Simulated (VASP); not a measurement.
# PbO (Pmmn) in VASP: notebook

Runs on PbO. Level: PBE. Tasks: single point.

All numbers are computed with VASP 6.6.1; they aren't measurements. Logs are shortened: lines on timing, memory, paths and dates and some standing lists are left out, and cuts for length are marked.

## 1. The cell of the first run

It takes space group Pmmn (No. 59, orthorhombic). The conventional cell has a = 3.993 Å, b = 4.118 Å, c = 5.636 Å, α = 90.00°, β = 90.00°, γ = 90.00°. Within 3.1 Å of Pb (site symmetry mm2) lie 4 O at 2.34 to 2.36 Å. Within 3.1 Å of O (site symmetry mm2) lie 4 Pb at 2.34 to 2.36 Å and 4 O at 2.87 Å.

## 2. Single point, PBE (atoms taken out)

Input file INCAR:

```
PREC = Accurate
ENCUT = 520
EDIFF = 1E-7
ISMEAR = 0
SIGMA = 0.02
LREAL = False
LASPH = True
NELM = 100
ALGO = Normal
ISIF = 2
LWAVE = False
LCHARG = False
GGA = PE
NBANDS = 28
```

Input file KPOINTS:

```
regular mesh
0
Gamma
  8 6 6
```

Input file POSCAR:

```
PbO
1.0
    3.9934474538      0.0000000000      0.0000000000
    0.0000000000      4.1183498325      0.0000000000
    0.0000000000      0.0000000000      5.6360995768
Pb O
2 2
Direct
    0.0000000000      0.0000000000      0.2888226162
    0.5000000000      0.5000000000      0.7111773838
    0.0000000000      0.5000000000      0.4939887048
    0.5000000000      0.0000000000      0.5060112952
```

Potentials or basis: VASP PAW PBE potentials, release 64 (Pb_d, O).

Run with:

```console
cat potpaw_PBE.64/Pb_d/POTCAR potpaw_PBE.64/O/POTCAR > POTCAR
mpirun -np 1 vasp_std > vasp.out
```

OUTCAR:

```text
PREC = Accurate
   ENCUT = 520
   EDIFF = 1E-7
   ISMEAR = 0
   LREAL = False
   LASPH = True
   NELM = 100
   ISIF = 2
   GGA = PE

 ion  position               nearest neighbor table
   1  0.000  0.000  0.289-   4 2.34   4 2.34   3 2.36   3 2.36   2 3.73   2 3.73   2 3.73   2 3.73

   2  0.500  0.500  0.711-   3 2.34   3 2.34   4 2.36   4 2.36   1 3.73   1 3.73   1 3.73   1 3.73

   3  0.000  0.500  0.494-   2 2.34   2 2.34   1 2.36   1 2.36
   4  0.500  0.000  0.506-   1 2.34   1 2.34   2 2.36   2 2.36

  LATTYP: Found a simple orthorhombic cell.
 ALAT       =     3.9934474538
 B/A-ratio  =     1.0312768304
 C/A-ratio  =     1.4113368567

  Lattice vectors:

 A1 = (   3.9934474538,   0.0000000000,   0.0000000000)
 A2 = (   0.0000000000,   4.1183498325,   0.0000000000)
 A3 = (   0.0000000000,   0.0000000000,   5.6360995768)

Analysis of symmetry for initial positions (statically):
=====================================================================
 Subroutine PRICEL returns:
 Original cell was already a primitive cell.

 Routine SETGRP: Setting up the symmetry group for a
 simple orthorhombic supercell.

 Subroutine GETGRP returns: Found  8 space group operations
 (whereof  4 operations were pure point group operations)
 out of a pool of  8 trial point group operations.

The static configuration has the point symmetry C_2v.
 The point group associated with its full space group is D_2h.

Analysis of symmetry for dynamics (positions and initial velocities):
=====================================================================
 Subroutine PRICEL returns:
 Original cell was already a primitive cell.

 Routine SETGRP: Setting up the symmetry group for a
 simple orthorhombic supercell.

 Subroutine GETGRP returns: Found  8 space group operations
 (whereof  4 operations were pure point group operations)
 out of a pool of  8 trial point group operations.

The dynamic configuration has the point symmetry C_2v.
 The point group associated with its full space group is D_2h.

 Subroutine INISYM returns: Found  8 space group operations
 (whereof  4 operations are pure point group operations),
 and found     1 'primitive' translations

----------------------------------------------------------------------------------------

                                     Primitive cell

  volume of cell :      92.6936

  direct lattice vectors                    reciprocal lattice vectors
     3.993447454  0.000000000  0.000000000     0.250410206  0.000000000  0.000000000
     0.000000000  4.118349832  0.000000000     0.000000000  0.242815701  0.000000000
     0.000000000  0.000000000  5.636099577     0.000000000  0.000000000  0.177427667

  length of vectors
     3.993447454  4.118349832  5.636099577     0.250410206  0.242815701  0.177427667

  position of ions in fractional coordinates (direct lattice)
     0.000000000  0.000000000  0.288822616
     0.500000000  0.500000000  0.711177384
     0.000000000  0.500000000  0.493988705
     0.500000000  0.000000000  0.506011295

  ion indices of the primitive-cell ions
   primitive index   ion index
                 1           1
                 2           2
                 3           3
                 4           4

----------------------------------------------------------------------------------------

 KPOINTS: regular mesh

Automatic generation of k-mesh.
 Grid dimensions read from file:
 generate k-points for:    8    6    6

 Generating k-lattice:

  Cartesian coordinates                     Fractional coordinates (reciprocal lattice)
     0.031301276  0.000000000  0.000000000     0.125000000  0.000000000  0.000000000
     0.000000000  0.040469283  0.000000000     0.000000000  0.166666667  0.000000000
     0.000000000  0.000000000  0.029571278     0.000000000  0.000000000  0.166666667

  Length of vectors
     0.031301276  0.040469283  0.029571278

  Shift w.r.t. Gamma in fractional coordinates (k-lattice)
     0.000000000  0.000000000  0.000000000

 Subroutine IBZKPT returns following result:
 ===========================================

 Found     80 irreducible k-points:

 Following reciprocal coordinates:
            Coordinates               Weight
  0.000000  0.000000  0.000000      1.000000
  0.125000  0.000000  0.000000      2.000000
  0.250000  0.000000  0.000000      2.000000
  0.375000  0.000000  0.000000      2.000000
  0.500000  0.000000  0.000000      1.000000
  0.000000  0.166667  0.000000      2.000000
[... 16 lines left out ...]
  0.250000  0.000000  0.166667      4.000000
  0.375000  0.000000  0.166667      4.000000
 [... further k-points ...]
   k-points           NKPTS =     80   k-points in BZ     NKDIM =     80   number of bands    NBANDS=     28
   number of dos      NEDOS =    301   number of ions     NIONS =      4
   total plane-waves  NPLWV =  40320
   dimension x,y,z NGX =    30 NGY =   32 NGZ =   42
   dimension x,y,z NGXF=    60 NGYF=   64 NGZF=   84
   ions per type =               2   2
   NGX,Y,Z   is equivalent  to a cutoff of  12.49, 12.92, 12.39 a.u.
   NGXF,Y,Z  is equivalent  to a cutoff of  24.98, 25.83, 24.78 a.u.
 SYSTEM =  unknown system
   PREC   = accura    normal or accurate (medium, high low for compatibility)
   ISTART =      0    job   : 0-new  1-cont  2-samecut
   ICHARG =      2    charge: 1-file 2-atom 10-const
   ISPIN  =      1    spin polarized calculation?
   LNONCOLLINEAR =      F non collinear calculations
   LSORBIT =      F    spin-orbit coupling
   LASPH  =      T    aspherical Exc in radial PAW
   ENCUT  =  520.0 eV  38.22 Ry    6.18 a.u.   7.43  7.66 10.48*2*pi/ulx,y,z
   NELM   =    100;   NELMIN=  2; NELMDL= -5     # of ELM steps
   EDIFF  = 0.1E-06   stopping-criterion for ELM
   LREAL  =      F    real-space projection
   EDIFFG = 0.1E-05   stopping-criterion for IOM
   NSW    =      0    number of steps for IOM
   IBRION =     -1    ionic relax: 0-MD 1-quasi-New 2-CG
   NFREE  =      0    steps in history (QN), initial steepest desc. (CG)
   ISIF   =      2    stress and relaxation
   ISYM   =      2    0-nonsym 1-usesym 2-fastsym
   POTIM  = 0.5000    time-step for ionic-motion
   TEBEG  =    0.0;   TEEND  =   0.0 temperature during run
   PSTRESS=    0.0 pullay stress
   NELECT =      40.0000    total number of electrons
   NUPDOWN=      -1.0000    fix difference up-down
   EMIN   =  10.00;   EMAX   =-10.00  energy-range for DOS
   EFERMI =   0.00;   METHOD = LEGACY
   ISMEAR =     0;   SIGMA  =   0.02  broadening in eV -4-tet -1-fermi 0-gaus
   EFERMI_NEDOS =   21; number of points for ismear=-14 and -15
   IALGO  =     38    algorithm
   IMIX   =      4    mixing-type and parameters
     AMIX     =   0.40;   BMIX     =  1.00
     AMIX_MAG =   1.60;   BMIX_MAG =  1.00
  volume/ion in A,a.u.               =      23.17       156.38
  Fermi-wavevector in a.u.,A,eV,Ry     =   1.237119  2.337816 20.823225  1.530464
  Thomas-Fermi vector in A             =   2.371700
   LORBIT       =      0    0 simple, 1 ext, 2 COOP (PROOUT), +10 PAW based schemes
   GGA     = PE    functional components
   LHFCALC =     F    Hartree Fock is set to
   AEXX    =    0.0000 exact exchange contribution
   IVDW    =     0    specifies the selected vdW correction
   LEPSILON=     F    determine dielectric tensor
   LRPA    =     F    only Hartree local field effects (RPA)
 non-spin polarized calculation
 Gauss-broadening in eV      SIGMA  =   0.02
  energy-cutoff  :      520.00
  volume of cell :       92.69
 maximum number of plane-waves:      2517
 NGX is ok and might be reduce to    30

 number of electron      40.0000007 magnetization

 Free energy of the ion-electron system (eV)
  ---------------------------------------------------
  ext. energy  EPLUGINS =         0.00000000
  ---------------------------------------------------
  free energy    TOTEN  =       -21.51754292 eV

  energy without entropy =      -21.51754292  energy(sigma->0) =      -21.51754292

 E-fermi :   3.8437     XC(G=0):  -8.9485

 val. band max:        3.6775323133   @ k =   0.1250   0.0000   0.0000
 cond. band min:       5.4832275928   @ k =   0.0000   0.0000   0.3333
 fundamental gap:      1.8056952794
 Fermi energy:         3.8436918464

 k-point     1 :       0.0000    0.0000    0.0000
  band No.  band energies     occupation
      1     -14.2284      2.00000
      2     -13.8324      2.00000
      3     -12.1815      2.00000
      4     -12.1813      2.00000
      5     -12.1353      2.00000
      6     -12.1289      2.00000
[... 20 lines left out ...]
     27      11.4870      0.00000
     28      12.1656      0.00000

 k-point     2 :       0.1250    0.0000    0.0000
  band No.  band energies     occupation
      1     -14.2043      2.00000
      2     -13.8419      2.00000
      3     -12.1781      2.00000
      4     -12.1731      2.00000
      5     -12.1263      2.00000
      6     -12.1199      2.00000
[... 20 lines left out ...]
     27      11.6730      0.00000
     28      13.2221      0.00000

 k-point     3 :       0.2500    0.0000    0.0000
  band No.  band energies     occupation
      1     -14.1429      2.00000
      2     -13.8721      2.00000
      3     -12.1687      2.00000
      4     -12.1510      2.00000
      5     -12.0996      2.00000
      6     -12.0926      2.00000
[... 20 lines left out ...]
     27      11.9538      0.00000
     28      14.6185      0.00000

 k-point     4 :       0.3750    0.0000    0.0000
  band No.  band energies     occupation
      1     -14.0662      2.00000
      2     -13.9233      2.00000
      3     -12.1552      2.00000
      4     -12.1241      2.00000
      5     -12.1168      2.00000
      6     -12.0845      2.00000
[... 578 lines left out ...]
     27      11.5651      0.00000
     28      13.1297      0.00000

 k-point    23 :       0.2500    0.0000    0.1667
  band No.  band energies     occupation
      1     -14.1428      2.00000
      2     -13.8720      2.00000
      3     -12.1678      2.00000
      4     -12.1492      2.00000
      5     -12.0971      2.00000
      6     -12.0946      2.00000
[... 20 lines left out ...]
     27      12.0543      0.00000
     28      14.5230      0.00000

 k-point    24 :       0.3750    0.0000    0.1667
  band No.  band energies     occupation
      1     -14.0667      2.00000
      2     -13.9237      2.00000
      3     -12.1569      2.00000
      4     -12.1241      2.00000
      5     -12.1205      2.00000
      6     -12.0859      2.00000
[... 20 lines left out ...]
     27      12.6036      0.00000
     28      14.3890      0.00000

 [... further k-points ...]

------------------------ aborting loop because EDIFF is reached ----------------------------------------

  FORCE on cell =-STRESS in cart. coord.  units (eV):
  Direction    XX          YY          ZZ          XY          YZ          ZX
  --------------------------------------------------------------------------------------
  -------------------------------------------------------------------------------------
  Total        0.0540286      0.0113387      0.0059284      0.0000000      0.0000000      0.0000000
  in kB        0.9338661      0.1959848      0.1024700      0.0000000      0.0000000      0.0000000
  external PRESSURE =       0.4107736 kB  Pullay stress =       0.0000000 kB

 VOLUME and BASIS-vectors are now :
 -----------------------------------------------------------------------------
  energy-cutoff  :      520.00
  volume of cell :       92.69
      direct lattice vectors                 reciprocal lattice vectors
     3.993447454  0.000000000  0.000000000     0.250410206  0.000000000  0.000000000
     0.000000000  4.118349832  0.000000000     0.000000000  0.242815701  0.000000000
     0.000000000  0.000000000  5.636099577     0.000000000  0.000000000  0.177427667

 POSITION                                       TOTAL-FORCE (eV/Angst)
 -----------------------------------------------------------------------------------
      0.00000      0.00000      1.62783         0.000000      0.000000     -0.036585
      1.99672      2.05917      4.00827         0.000000      0.000000      0.036585
      0.00000      2.05917      2.78417         0.000000      0.000000     -0.001814
      1.99672      0.00000      2.85193         0.000000      0.000000      0.001814
 -----------------------------------------------------------------------------------
    total drift:                                0.000000      0.000000      0.000000

  FREE ENERGIE OF THE ION-ELECTRON SYSTEM (eV)
  ---------------------------------------------------
  free  energy   TOTEN  =       -21.5175429228 eV

  energy  without entropy=      -21.5175429228  energy(sigma->0) =      -21.51754292
```

Wall time 2.1 min (1 thread of Intel Xeon Platinum 8559C (Emerald Rapids), shared host); peak memory 0.29 GiB.

What came out:

```
Free energy            : -21.5175 eV
Pressure               : 0.0 GPa
Largest force          : 0.037 eV/Å
Band gap on the k mesh : 1.81 eV (least direct gap 1.90 eV)
```

Forces on the atoms (eV/Å):
```
Pb   0.000  0.000 -0.037
Pb   0.000  0.000  0.037
O    0.000  0.000 -0.002
O    0.000  0.000  0.002
```

Stress tensor (GPa, compression positive):
```
0.09 0.00 0.00
0.00 0.02 0.00
0.00 0.00 0.01
```

Levels at points of the mesh, in eV from the valence-band top:
| k point | band 17 | band 18 | band 19 | band 20 | band 21 | band 22 | band 23 | band 24 |
| --- | --- | --- | --- | --- | --- | --- | --- | --- |
| (0.00, 0.00, 0.00) | -1.47 | -1.45 | -1.44 | -0.01 | 1.89 | 4.42 | 5.84 | 5.86 |
| (0.50, 0.00, 0.00) | -2.75 | -2.75 | -1.27 | -1.27 | 3.05 | 3.05 | 5.76 | 5.76 |
| (0.00, 0.50, 0.00) | -2.66 | -2.66 | -1.31 | -1.31 | 3.21 | 3.21 | 5.57 | 5.57 |
| (0.50, 0.50, 0.00) | -1.58 | -1.58 | -0.84 | -0.84 | 1.83 | 1.83 | 5.25 | 5.25 |
| (0.00, 0.00, 0.50) | -1.48 | -1.46 | -1.46 | -0.75 | 1.81 | 4.27 | 4.40 | 4.74 |
| (0.50, 0.00, 0.50) | -2.74 | -2.74 | -0.89 | -0.89 | 2.90 | 2.90 | 6.35 | 6.35 |
| (0.00, 0.50, 0.50) | -2.64 | -2.64 | -0.89 | -0.89 | 2.84 | 2.84 | 6.41 | 6.41 |
| (0.50, 0.50, 0.50) | -1.84 | -1.84 | -0.84 | -0.84 | 3.72 | 3.72 | 3.97 | 3.97 |

Caveat: the cell differs from its parent crystal (atoms taken out); spin-orbit coupling is left out, which moves the levels of the heavy elements.

## 3. Single point, PBE

Input file INCAR:

```
PREC = Accurate
ENCUT = 520
EDIFF = 1E-6
ISMEAR = 0
SIGMA = 0.02
LREAL = False
LASPH = True
NELM = 80
ALGO = Normal
ISIF = 2
LWAVE = False
LCHARG = True
GGA = PE
LELF = True
LVHAR = True
NBANDS = 28
```

Input file KPOINTS:

```
Automatic mesh
0
Gamma
  8 8 6
```

POSCAR is that of step 2.

Potentials or basis: VASP PAW PBE potentials, release 64 (Pb_d, O).

Run with:

```console
cat potpaw_PBE.64/Pb_d/POTCAR potpaw_PBE.64/O/POTCAR > POTCAR
mpirun -np 1 vasp_std > vasp.out
```

Run time: 2.1 min. Hardware: 1 thread of Intel Xeon Platinum 8559C (Emerald Rapids), shared host; peak memory 0.34 GiB.

The run converged. Its results:

* Free energy: -21.5176 eV
* Pressure: 0.1 GPa
* Largest force: 0.037 eV/Å
* Band gap on the k mesh: 1.81 eV (least direct gap 1.90 eV)

Forces on the atoms (eV/Å):
```
Pb   0.000  0.000 -0.037
Pb   0.000  0.000  0.037
O    0.000  0.000 -0.002
O    0.000  0.000  0.002
```

Stress tensor (GPa, compression positive):
```
0.10 0.00 0.00
0.00 0.03 0.00
0.00 0.00 0.02
```

Levels at points of the mesh, in eV from the valence-band top:
```tsv
k point	band 16	band 17	band 18	band 19	band 20	band 21	band 22	band 23	band 24	band 25
(0.00, 0.00, 0.00)	-3.77	-1.47	-1.45	-1.44	-0.01	1.89	4.42	5.84	5.86	6.13
(0.50, 0.00, 0.00)	-2.99	-2.75	-2.75	-1.27	-1.27	3.05	3.05	5.76	5.76	6.60
(0.00, 0.50, 0.00)	-2.86	-2.66	-2.66	-1.31	-1.31	3.21	3.21	5.57	5.57	6.73
(0.50, 0.50, 0.00)	-3.14	-1.58	-1.58	-0.84	-0.84	1.83	1.83	5.25	5.25	6.75
(0.00, 0.00, 0.50)	-3.72	-1.48	-1.46	-1.46	-0.75	1.81	4.27	4.40	4.74	7.75
(0.50, 0.00, 0.50)	-3.26	-2.74	-2.74	-0.89	-0.89	2.90	2.90	6.35	6.35	6.42
(0.00, 0.50, 0.50)	-3.10	-2.64	-2.64	-0.89	-0.89	2.84	2.84	6.41	6.41	6.54
(0.50, 0.50, 0.50)	-3.33	-1.84	-1.84	-0.84	-0.84	3.72	3.72	3.97	3.97	5.56
```

Caveat: spin-orbit coupling is left out, which moves the levels of the heavy elements. A k mesh can miss the band edges.
